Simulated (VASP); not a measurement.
Runs of VASP 6.6.1 on PmTe. The structure is cubic, space group Pm-3m (No. 221). The conventional cell has a = 3.763 Å, b = 3.763 Å, c = 3.763 Å, α = 90.00°, β = 90.00°, γ = 90.00°. Pm (site symmetry m-3m) has 8 Te at 3.26 Å and 6 Pm at 3.76 Å within 4.3 Å. Te (site symmetry m-3m) has 8 Pm at 3.26 Å and 6 Te at 3.76 Å within 4.3 Å. 

```tsv
spin	fixed moment (μB)	gap on the mesh (eV)	pressure (GPa)	moment (μB)
collinear, zero start	0.0	-	-2.3	0.00
collinear, ferromagnetic start	1.0	-	-1.0	1.00
collinear	-	none	1.6	4.87
off	-	none	-2.4	-
collinear, ferromagnetic start	-	none	1.6	4.87
collinear, ferromagnetic start	4.0	-	(a)	4.00
```

Alike in all rows: task single point; level LDA; potentials or basis VASP PAW PBE potentials, release 64 (Pm, Te); cell as given; k mesh 5 × 5 × 5; cutoff (eV) 600; smearing gaussian 0.05 eV.

Problem. Fill in the values left out.

Solution. (a) 1.0.

Caveats: the PAW data sets were made with another functional, which shifts forces and pressure a little; spin-orbit coupling is left out, which moves the levels of the heavy elements; semilocal functionals describe open f shells poorly, which spoils levels, moments and volumes; the magnetic or orbital state may not be the lowest (at least some runs); the total moment is fixed, so each spin has its own Fermi level and the state may be an excited one (at least some runs); the total moment is fixed, so each spin has its own Fermi level (at least some runs); an odd number of electrons without spin polarisation forces a metal (at least some runs).

A k mesh can miss the band edges, and the runs leave out spin-orbit coupling on Pm, Te.

A gap of «none» marks levels without a gap at the run's occupations.

Timing: 6 timed runs behind this (LDA single point; inputs of 2 atoms) took 12 to 48 s of wall time each (median 37 s), on one MPI rank of Intel Xeon (Emerald Rapids) or Intel Xeon 8481C. Launch command: `mpirun -np 1 vasp_std > vasp.out`. The hosts were shared with other jobs, which can slow a run.
